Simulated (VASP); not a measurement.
Here is a VASP 6.6.1 calculation.

INCAR

```
  PREC = Accurate
  ENCUT = 600
  EDIFF = 1E-6
  ISMEAR = 0
  SIGMA = 0.05
  LREAL = F
  LASPH = T
  NELM = 200
  ALGO = Normal
  ISIF = 2
  LWAVE = F
  LCHARG = F
  ISPIN = 2
  MAGMOM = 7.89
  LORBIT = 11
  LMAXMIX = 6
  GGA = PE
  NBANDS = 18
  GGA_COMPAT = F
```

KPOINTS

```
Automatic mesh
0
Gamma
  6 6 6
```

File POSCAR:

```
Eu
1.0
    0.0000000000      2.8930847328      2.8930847328
    2.8930847328      0.0000000000      2.8930847328
    2.8930847328      2.8930847328      0.0000000000
Eu
1
Direct
    0.0000000000      0.0000000000      0.0000000000
```

Potentials or basis: VASP PAW PBE potentials, release 64 (Eu).

The run is started by

```bash
$ cat potpaw_PBE.64/Eu/POTCAR > POTCAR
$ mpirun -np 1 vasp_std > vasp.out
```

(1) What does it give for the site moments?

(2) Predict the net moment.

(3) Estimate the pressure.

Answers

(1) Eu +6.72 μB.

(2) 7.44 μB per cell.

(3) -1.8 GPa.

Cost: the PBE single point behind this took 2.6 min of wall time on one MPI rank of Intel Xeon 8259CL. The host was shared with other jobs.
